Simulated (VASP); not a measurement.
A run of VASP 6.6.1 is set up as follows.

The input POSCAR:

```
GaBi2B
1.0
    2.0903709356      1.2068762223      6.9631155675
   -2.0903709356      1.2068762223      6.9631155675
    0.0000000000     -2.4137524447      6.9631155674
B Ga Bi
1 1 2
Direct
    0.9993770610     -0.0006229390     -0.0006229390
    0.4983583249      0.4983583249      0.4983583249
    0.3671854812      0.3671854812      0.3671854812
    0.8850791331      0.8850791331      0.8850791331
```

Contents of INCAR.step1:

```
SYSTEM = GaBi2B
PREC     = Accurate       ! precision mode
ENCUT    = 520            ! plane-wave cutoff, eV
ISMEAR   = -1             ! smearing method
SIGMA    = 0.5            ! smearing width, eV
LREAL    = .False.        ! projectors in reciprocal space
LASPH    = .True.         ! aspherical terms in the spheres
NELM     = 100            ! most SCF steps
NBANDS   = 31             ! bands
GGA      = PE             ! functional
ALGO     = Normal         ! electronic algorithm
EDIFF    = 1E-4           ! SCF threshold, eV
LWAVE    = .True.         ! write WAVECAR
LCHARG   = .False.        ! write CHGCAR
```

The input INCAR.step2:

```
SYSTEM = GaBi2B
PREC     = Accurate       ! precision mode
ENCUT    = 520            ! plane-wave cutoff, eV
EDIFF    = 1E-6           ! SCF threshold, eV
ISMEAR   = -1             ! smearing method
SIGMA    = 0.5            ! smearing width, eV
LREAL    = .False.        ! projectors in reciprocal space
LASPH    = .True.         ! aspherical terms in the spheres
NELM     = 100            ! most SCF steps
ALGO     = Normal         ! electronic algorithm
ISIF     = 2              ! what is computed and relaxed
LWAVE    = .False.        ! write WAVECAR
LCHARG   = .False.        ! write CHGCAR
METAGGA  = R2SCAN         ! meta-GGA
LMIXTAU  = .True.       
NBANDS   = 31             ! bands
ISTART   = 1
```

KPOINTS

```
Automatic mesh
0
Gamma
  6 6 6
  0 0 0
```

Potentials or basis: VASP PAW PBE potentials, release 64 (B, Ga_d, Bi_d).

Launch:

```bash
$ cat potpaw_PBE.64/B/POTCAR potpaw_PBE.64/Ga_d/POTCAR potpaw_PBE.64/Bi_d/POTCAR > POTCAR
$ cp INCAR.step1 INCAR
$ mpirun -np 1 vasp_std > vasp.out
$ cp INCAR.step2 INCAR
$ mpirun -np 1 vasp_std > vasp.out
```

Q: Estimate the pressure.

A: 0.9 GPa.

Q: Estimate the band gap on the k mesh.

A: Zero (bands 23 and 24 overlap by 0.53 eV).

Q: What does it give for the largest force?

A: 0.327 eV/Å.

Stress tensor (GPa, compression positive):
```
0.83 0.00 0.00
0.00 0.83 0.00
0.00 0.00 1.17
```

Caveat: so wide a smearing shifts energies and pressures; the PAW data sets were made with another functional, which shifts forces and pressure a little; spin-orbit coupling is left out, which moves the levels of the heavy elements.

Timing: the r2SCAN single point behind this (4 atoms in its input) took 24 min of wall time on one MPI rank of Intel Xeon Platinum 8259CL (Skylake/Cascade Lake). The host was shared with other jobs, which can slow a run.
